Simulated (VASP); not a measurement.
# Hf4H3 (P-43m) in VASP: single point with PBE

Aim: the single point of Hf4H3 with PBE.

All numbers are computed with VASP 6.6.1; they aren't measurements. Logs are shortened: lines on timing, memory, paths and dates and some standing lists are left out, and cuts for length are marked.

## 1. The cell of the first run

Symmetry: P-43m, No. 215, cubic system. The conventional cell has a = 4.643 Å, b = 4.643 Å, c = 4.643 Å, α = 90.00°, β = 90.00°, γ = 90.00°. Within 2.7 Å of Hf (site symmetry 3m) lie 3 H at 2.04 Å. H (site symmetry -42m) has 4 Hf at 2.04 Å within 2.7 Å.

The cell was generated, and may not be a known phase.

## 2. Single point, PBE

INCAR reads:

```
SYSTEM = Hf4H3
PREC = Accurate
ENCUT = 500
EDIFF = 1E-6
ISMEAR = 0
SIGMA = 0.1
LREAL = .False.
LASPH = .True.
NELM = 120
ALGO = Normal
ISIF = 2
LWAVE = .False.
LCHARG = .True.
GGA = PE
LELF = .True.
LVHAR = .True.
NBANDS = 30
GGA_COMPAT = .False.
```

KPOINTS reads:

```
regular mesh
0
Gamma
  4 4 4
  0 0 0
```

POSCAR reads:

```
Hf4H3
1.0
    4.6427327238      0.0000000000      0.0000000000
    0.0000000000      4.6427327238      0.0000000000
    0.0000000000      0.0000000000      4.6427327238
Hf H
4 3
Direct
    0.7389482703      0.7389482703      0.7389482703
    0.2610517297      0.2610517297      0.7389482703
    0.2610517297      0.7389482703      0.2610517297
    0.7389482703      0.2610517297      0.2610517297
    0.0000000000      0.0000000000      0.5000000000
    0.5000000000      0.0000000000      0.0000000000
    0.0000000000      0.5000000000      0.0000000000
```

Potentials or basis: VASP PAW PBE potentials, release 64 (Hf_pv, H).

The run is started by

```
> cat potpaw_PBE.64/Hf_pv/POTCAR potpaw_PBE.64/H/POTCAR > POTCAR
> mpirun -np 1 vasp_std > vasp.out
```

OUTCAR:

```text
SYSTEM = Hf4H3
   PREC = Accurate
   ENCUT = 500
   EDIFF = 1E-6
   ISMEAR = 0
   LREAL = .False.
   LASPH = .True.
   NELM = 120
   ISIF = 2
   GGA = PE

 ion  position               nearest neighbor table
   1  0.739  0.739  0.739-   5 2.04   6 2.04   7 2.04   2 3.14   3 3.14   4 3.14   2 3.29   3 3.29
                             2 3.29   4 3.29   3 3.29   4 3.29   3 3.43   4 3.43   2 3.43
   2  0.261  0.261  0.739-   5 2.04   6 2.04   7 2.04   1 3.14   3 3.14   4 3.14   3 3.29   4 3.29
                             1 3.29   3 3.29   1 3.29   4 3.29   3 3.43   4 3.43   1 3.43
   3  0.261  0.739  0.261-   5 2.04   6 2.04   7 2.04   1 3.14   2 3.14   4 3.14   2 3.29   4 3.29
                             1 3.29   2 3.29   1 3.29   4 3.29   2 3.43   4 3.43   1 3.43
   4  0.739  0.261  0.261-   5 2.04   6 2.04   7 2.04   1 3.14   2 3.14   3 3.14   2 3.29   3 3.29
                             1 3.29   2 3.29   1 3.29   3 3.29   2 3.43   3 3.43   1 3.43
   5  0.000  0.000  0.500-   1 2.04   2 2.04   3 2.04   4 2.04
   6  0.500  0.000  0.000-   1 2.04   2 2.04   3 2.04   4 2.04
   7  0.000  0.500  0.000-   1 2.04   2 2.04   3 2.04   4 2.04

  LATTYP: Found a simple cubic cell.
 ALAT       =     4.6427327238

  Lattice vectors:

 A1 = (   4.6427327238,   0.0000000000,   0.0000000000)
 A2 = (   0.0000000000,   4.6427327238,   0.0000000000)
 A3 = (   0.0000000000,   0.0000000000,   4.6427327238)

Analysis of symmetry for initial positions (statically):
=====================================================================
 Subroutine PRICEL returns:
 Original cell was already a primitive cell.

 Routine SETGRP: Setting up the symmetry group for a
 simple cubic supercell.

 Subroutine GETGRP returns: Found 24 space group operations
 (whereof 24 operations were pure point group operations)
 out of a pool of 48 trial point group operations.

The static configuration has the point symmetry T_d .

Analysis of symmetry for dynamics (positions and initial velocities):
=====================================================================
 Subroutine PRICEL returns:
 Original cell was already a primitive cell.

 Routine SETGRP: Setting up the symmetry group for a
 simple cubic supercell.

 Subroutine GETGRP returns: Found 24 space group operations
 (whereof 24 operations were pure point group operations)
 out of a pool of 48 trial point group operations.

The dynamic configuration has the point symmetry T_d .

[... 95 lines left out ...]
   EDIFFG = 0.1E-04   stopping-criterion for IOM
   NSW    =      0    number of steps for IOM
   IBRION =     -1    ionic relax: 0-MD 1-quasi-New 2-CG
   NFREE  =      0    steps in history (QN), initial steepest desc. (CG)
   ISIF   =      2    stress and relaxation
   ISYM   =      2    0-nonsym 1-usesym 2-fastsym
   POTIM  = 0.5000    time-step for ionic-motion
   TEBEG  =    0.0;   TEEND  =   0.0 temperature during run
   PSTRESS=    0.0 pullay stress
   NELECT =      43.0000    total number of electrons
   NUPDOWN=      -1.0000    fix difference up-down
   EMIN   =  10.00;   EMAX   =-10.00  energy-range for DOS
   EFERMI =   0.00;   METHOD = LEGACY
   ISMEAR =     0;   SIGMA  =   0.10  broadening in eV -4-tet -1-fermi 0-gaus
   EFERMI_NEDOS =   21; number of points for ismear=-14 and -15
   IALGO  =     38    algorithm
   IMIX   =      4    mixing-type and parameters
     AMIX     =   0.40;   BMIX     =  1.00
     AMIX_MAG =   1.60;   BMIX_MAG =  1.00
  volume/ion in A,a.u.               =      14.30        96.48
  Fermi-wavevector in a.u.,A,eV,Ry     =   1.235352  2.334476 20.763769  1.526094
  Thomas-Fermi vector in A             =   2.370005
   LORBIT       =      0    0 simple, 1 ext, 2 COOP (PROOUT), +10 PAW based schemes
   GGA     = PE    functional components
   LHFCALC =     F    Hartree Fock is set to
   AEXX    =    0.0000 exact exchange contribution
   IVDW    =     0    specifies the selected vdW correction
   LEPSILON=     F    determine dielectric tensor
   LRPA    =     F    only Hartree local field effects (RPA)
 non-spin polarized calculation
 Gauss-broadening in eV      SIGMA  =   0.10
  energy-cutoff  :      500.00
  volume of cell :      100.07
 maximum number of plane-waves:      2560
 NGX is ok and might be reduce to    36

 number of electron      43.0000006 magnetization

 Free energy of the ion-electron system (eV)
  ---------------------------------------------------
  ext. energy  EPLUGINS =         0.00000000
  ---------------------------------------------------
  free energy    TOTEN  =       -51.73710132 eV

  energy without entropy =      -51.71549024  energy(sigma->0) =      -51.72629578

 E-fermi :   4.2220     XC(G=0): -11.1142

 val. band max:        4.1744225266   @ k =   0.5000   0.2500   0.2500
 cond. band min:       4.2716914746   @ k =   0.2500   0.0000   0.0000
 fundamental gap:      0.0972689480
 Fermi energy:         4.2219825342

 k-point     1 :       0.0000    0.0000    0.0000
  band No.  band energies     occupation
      1     -26.5412      2.00000
      2     -26.5330      2.00000
      3     -26.5330      2.00000
      4     -26.1808      2.00000
      5     -26.1808      2.00000
      6     -26.1808      2.00000
[... 319 lines left out ...]
     29       9.8011      0.00000
     30       9.8040      0.00000

------------------------ aborting loop because EDIFF is reached ----------------------------------------

  FORCE on cell =-STRESS in cart. coord.  units (eV):
  Direction    XX          YY          ZZ          XY          YZ          ZX
  --------------------------------------------------------------------------------------
  -------------------------------------------------------------------------------------
  Total       -0.5614827     -0.5614827     -0.5614827      0.0000000     -0.0000000      0.0000000
  in kB       -8.9893014     -8.9893014     -8.9893014      0.0000000     -0.0000000      0.0000000
  external PRESSURE =      -8.9893014 kB  Pullay stress =       0.0000000 kB

 VOLUME and BASIS-vectors are now :
 -----------------------------------------------------------------------------
  energy-cutoff  :      500.00
  volume of cell :      100.07
      direct lattice vectors                 reciprocal lattice vectors
     4.642732724  0.000000000  0.000000000     0.215390387  0.000000000  0.000000000
     0.000000000  4.642732724  0.000000000     0.000000000  0.215390387  0.000000000
     0.000000000  0.000000000  4.642732724     0.000000000  0.000000000  0.215390387

 POSITION                                       TOTAL-FORCE (eV/Angst)
 -----------------------------------------------------------------------------------
      3.43074      3.43074      3.43074         0.010014      0.010014      0.010014
      1.21199      1.21199      3.43074        -0.010014     -0.010014      0.010014
      1.21199      3.43074      1.21199        -0.010014      0.010014     -0.010014
      3.43074      1.21199      1.21199         0.010014     -0.010014     -0.010014
      0.00000      0.00000      2.32137         0.000000      0.000000      0.000000
      2.32137      0.00000      0.00000         0.000000      0.000000     -0.000000
      0.00000      2.32137      0.00000         0.000000      0.000000     -0.000000
 -----------------------------------------------------------------------------------
    total drift:                                0.000000      0.000000      0.000000

  FREE ENERGIE OF THE ION-ELECTRON SYSTEM (eV)
  ---------------------------------------------------
  free  energy   TOTEN  =       -51.7371013224 eV

  energy  without entropy=      -51.7154902385  energy(sigma->0) =      -51.72629578
```

stdout:

```text
POSCAR found type information on POSCAR HfH
 POSCAR found :  2 types and       7 ions
 scaLAPACK will be used
 LDA part: xc-table for (Slater+PW92), standard interpolation
 POSCAR, INCAR and KPOINTS ok, starting setup
 FFT: planning ... GRIDC
 FFT: planning ... GRID_SOFT
 FFT: planning ... GRID
 WAVECAR not read
 entering main loop
```

Wall time 28 s (1 thread of Intel Xeon 8481C, shared host); peak memory 0.21 GiB.

Results:

```yaml
Free_energy: -51.7371 eV
Pressure: -0.9 GPa
Largest_force: 0.017 eV/Å
Band_gap_on_the_k_mesh: zero (an odd number of electrons rules out a gap without spin polarisation)
```

Forces in eV/Å, atoms in the order of the input:
```
Hf   0.010  0.010  0.010
Hf  -0.010 -0.010  0.010
Hf  -0.010  0.010 -0.010
Hf   0.010 -0.010 -0.010
H    0.000  0.000  0.000
H    0.000  0.000  0.000
H    0.000  0.000  0.000
```

Caveat: spin-orbit coupling is left out, which moves the levels of the heavy elements; an odd number of electrons without spin polarisation forces a metal; a magnetic or distorted state may lie lower.

The gap in the log of VASP goes by the Fermi energy; the results here count the filled bands.